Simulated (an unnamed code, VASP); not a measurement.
**One calculation of Y2BiIr2, two programs**

```xyz
10
Lattice="7.7717 0.0000 0.0000 0.0000 7.7717 0.0000 0.0000 0.0000 3.6996" Properties=species:S:1:pos:R:3 pbc="T T T"
Y     1.3476    5.2335    1.8498
Y     2.5382    1.3476    1.8498
Y     6.4241    2.5382    1.8498
Y     5.2335    6.4241    1.8498
Ir    2.9136    6.7994    0.0000
Ir    0.9722    2.9136    0.0000
Ir    4.8581    0.9722    0.0000
Ir    6.7994    4.8581    0.0000
Bi    0.0000    0.0000    0.0000
Bi    3.8858    3.8858    0.0000
```

Alike in both runs: task single point; functional PBE; k mesh 3 × 3 × 5; no spin polarisation.

```csv
,VASP,unnamed code
version,VASP 6.6.1,unnamed code
potentials or method,"VASP PAW PBE potentials, release 64 (Y_sv, Ir, Bi_d)",PAW plane waves
plane-wave cutoff (eV),500,420
occupations,"methfessel-paxton of order 1, width 0.0837 eV","cold, width 0.0837 eV"
valence electrons in the cell,110,142
```

VASP gave:

- gap on the k mesh at the Fermi level (eV): none
- pressure (GPa): -0.5
- traceless stress, the component that is largest in VASP (GPa): 0.78
- rms of the force components (eV/Å): 0.097

Estimate the unnamed code's values.

gap on the k mesh at the Fermi level (eV): none; pressure (GPa): -0.5; traceless stress, the component that is largest in VASP (GPa): 0.82; rms of the force components (eV/Å): 0.097.

Atom by atom the forces differ by 0.006 eV/Å (rms over components). A gap of «none» marks a metal or a gap that the smearing closes. VASP's potentials hold 110 valence electrons a cell and the unnamed code's 142, so a difference there can come from the potentials and not from the codes.

Spin-orbit coupling is off throughout.
